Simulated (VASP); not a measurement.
## Hf30GeO64 (a cell with a defect): single point with PBE

System: Hf30GeO64 (a cell with a defect).

```
Hf O Ge
1.0
     7.20955    7.20955    0.00000
    -7.20955    7.20955    0.00000
     0.00000    0.00000   10.52941
Hf O Ge
30 64 1
Direct
  0.00658 0.25112 0.24817
  0.25107 0.00925 0.25051
  0.99437 0.00982 0.00112
  0.26496 0.25206 0.01215
  0.99085 0.24942 0.76001
  0.23597 0.98734 0.76997
  0.00131 0.99095 0.49488
  0.00939 0.75135 0.25528
  0.27611 0.50767 0.23836
  0.00200 0.50926 0.99678
  0.26453 0.74796 0.99362
  0.99398 0.74316 0.74976
  0.24423 0.47098 0.75956
  0.99888 0.48818 0.49390
  0.24468 0.71504 0.49267
  0.52002 0.28430 0.24568
  0.74799 0.01918 0.27838
  0.52128 0.02261 0.01714
  0.75103 0.27492 0.98963
  0.47944 0.22505 0.74125
  0.73649 0.99748 0.74520
  0.48425 0.99300 0.49865
  0.72344 0.25224 0.51117
  0.50543 0.76143 0.24153
  0.75684 0.52043 0.26795
  0.52489 0.52609 0.99963
  0.75955 0.77262 0.99324
  0.47527 0.71712 0.72235
  0.72125 0.49595 0.73144
  0.73072 0.74176 0.51649
  0.09697 0.09575 0.33922
  0.38244 0.38017 0.33653
  0.12520 0.33953 0.42053
  0.33155 0.11996 0.42464
  0.15898 0.34829 0.16706
  0.38762 0.13632 0.16189
  0.14411 0.10378 0.09505
  0.39964 0.38318 0.08879
  0.11316 0.12069 0.85140
  0.36701 0.34310 0.85200
  0.12675 0.36792 0.91183
  0.36760 0.10042 0.91255
  0.08131 0.40023 0.66426
  0.38141 0.06962 0.66514
  0.11376 0.13809 0.59942
  0.32785 0.32351 0.61916
  0.12398 0.59545 0.34736
  0.40801 0.91190 0.32633
  0.13358 0.86021 0.41067
  0.36663 0.65383 0.35713
  0.16597 0.84254 0.16885
  0.39885 0.63059 0.12945
  0.15428 0.60042 0.08517
  0.40271 0.87162 0.07644
  0.12198 0.61835 0.83978
  0.35540 0.83901 0.82817
  0.12752 0.87458 0.91746
  0.37431 0.59831 0.88534
  0.10633 0.89081 0.65945
  0.33179 0.60006 0.63983
  0.08075 0.64669 0.58635
  0.38373 0.83270 0.56881
  0.59739 0.13430 0.36143
  0.90645 0.39712 0.33318
  0.65525 0.37572 0.37326
  0.85860 0.13551 0.41481
  0.64642 0.40720 0.13577
  0.89142 0.10423 0.16153
  0.64080 0.15535 0.11060
  0.90624 0.35279 0.08543
  0.62010 0.14105 0.85758
  0.86926 0.39036 0.84120
  0.62826 0.39674 0.89186
  0.87328 0.13869 0.91045
  0.60611 0.34957 0.65309
  0.85310 0.15038 0.66487
  0.61477 0.10886 0.60416
  0.83688 0.40519 0.58032
  0.63897 0.65803 0.34572
  0.89506 0.89085 0.34061
  0.64472 0.89667 0.41734
  0.87355 0.63537 0.41197
  0.64341 0.90024 0.15772
  0.90559 0.60500 0.16001
  0.64530 0.65191 0.10084
  0.91001 0.85208 0.09369
  0.62183 0.64347 0.85159
  0.87989 0.89070 0.84434
  0.64110 0.90623 0.91027
  0.88570 0.64402 0.91146
  0.61257 0.86122 0.66447
  0.84100 0.64982 0.66997
  0.60556 0.61225 0.60309
  0.85479 0.89549 0.59269
  0.23143 0.23519 0.50908
```

- Program: VASP 6.6.1
- Task: single point
- Functional: PBE
- Potentials or basis: VASP PAW PBE potentials, release 64 (Hf_pv, O, Ge_d)
- Cutoff: 520 eV
- k mesh: 1 × 1 × 1
- Occupations: fermi-dirac, width 0.01 eV
- Spin: no spin polarisation
- Dipole correction: no
- Charge: -4
- Further INCAR settings: LREAL = Auto; ALGO = Normal; EDIFF = 1e-06; NBANDS = 402; NELECT = 702.0

| Property | Result |
| --- | --- |
| Largest force | 0.153 eV/Å |

Forces on the atoms (eV/Å):
```
Hf   0.011  0.020 -0.001
Hf   0.012  0.006  0.015
Hf   0.017  0.013 -0.020
Hf  -0.005  0.022  0.025
Hf  -0.031 -0.011  0.042
Hf   0.030 -0.021  0.062
Hf   0.024 -0.030 -0.078
Hf  -0.020  0.011 -0.012
Hf   0.004  0.033 -0.012
Hf   0.005  0.021 -0.003
Hf   0.008  0.022  0.005
Hf  -0.001 -0.044 -0.017
Hf  -0.022  0.005  0.022
Hf  -0.043 -0.013 -0.044
Hf   0.016  0.005  0.007
Hf   0.004  0.023  0.000
Hf   0.044 -0.006  0.058
Hf   0.033 -0.022  0.000
Hf   0.017  0.022 -0.026
Hf   0.008  0.011 -0.024
Hf   0.006 -0.025 -0.017
Hf   0.026 -0.016 -0.021
Hf  -0.032  0.006  0.048
Hf  -0.002 -0.027 -0.002
Hf   0.034  0.007  0.050
Hf  -0.009 -0.008  0.026
Hf   0.023  0.026 -0.025
Hf  -0.015  0.017 -0.065
Hf  -0.012 -0.004 -0.063
Hf  -0.007 -0.011  0.033
O    0.003 -0.005 -0.039
O    0.010  0.034 -0.146
O   -0.109 -0.037  0.000
O    0.113 -0.033 -0.022
O    0.020  0.001  0.002
O   -0.011 -0.007 -0.018
O    0.000  0.001 -0.002
O    0.002 -0.005  0.005
O    0.006 -0.045 -0.051
O   -0.008 -0.064 -0.054
O   -0.005  0.037 -0.002
O   -0.001  0.033  0.036
O    0.027 -0.010  0.038
O   -0.009  0.015  0.034
O   -0.013 -0.108  0.009
O    0.018  0.019  0.122
O    0.002  0.039  0.017
O   -0.012 -0.001 -0.009
O   -0.010 -0.046  0.032
O   -0.061 -0.027 -0.047
O   -0.037 -0.006  0.040
O    0.025  0.016 -0.004
O    0.006  0.010 -0.028
O    0.013  0.009 -0.024
O   -0.004 -0.029 -0.030
O   -0.010 -0.056 -0.028
O    0.001  0.059 -0.001
O    0.016  0.034  0.017
O   -0.008 -0.002  0.071
O   -0.053  0.017  0.057
O    0.023 -0.009 -0.026
O    0.029 -0.011 -0.020
O    0.026  0.042 -0.028
O    0.003  0.033  0.000
O    0.063 -0.010 -0.052
O   -0.027 -0.079 -0.010
O   -0.018 -0.007  0.019
O    0.004  0.010  0.044
O   -0.041 -0.006 -0.052
O   -0.018 -0.005 -0.048
O   -0.018 -0.034 -0.020
O    0.027 -0.055 -0.011
O   -0.011  0.074  0.058
O   -0.005  0.046  0.036
O    0.079  0.013  0.031
O   -0.008 -0.008  0.055
O   -0.018  0.000 -0.011
O    0.001 -0.025 -0.015
O    0.007  0.036 -0.055
O   -0.005  0.043 -0.016
O   -0.021  0.005  0.017
O    0.007 -0.058  0.006
O   -0.039  0.012  0.040
O   -0.010  0.002  0.053
O   -0.024 -0.007 -0.063
O   -0.018  0.001 -0.058
O    0.003 -0.079 -0.016
O   -0.011 -0.045 -0.007
O    0.001  0.056  0.054
O    0.003  0.044  0.054
O    0.030  0.007  0.023
O   -0.024 -0.016  0.010
O   -0.014  0.111  0.104
O   -0.001  0.016 -0.030
Ge  -0.008  0.027 -0.005
```

Levels at points of the mesh, in eV from the Fermi level:
| k point | band 348 | band 349 | band 350 | band 351 | band 352 | band 353 | band 354 | band 355 |
| --- | --- | --- | --- | --- | --- | --- | --- | --- |
| (0.00, 0.00, 0.00) | -0.50 | -0.44 | -0.41 | -0.36 | 3.95 | 3.97 | 4.05 | 4.13 |

Run time: 11 min on 1 thread of AMD EPYC 7R43 64-Core Processor (Zen 3), with other jobs on the host, peak memory 1 GiB.

Caveat: the k points lie up to 0.62 Å⁻¹ apart; the cell carries a net charge on a neutralising background, which shifts energy and pressure; the cell is charged against a uniform background, so pressure and absolute levels hang on convention; spin-orbit coupling is left out, which moves the levels of the heavy elements.
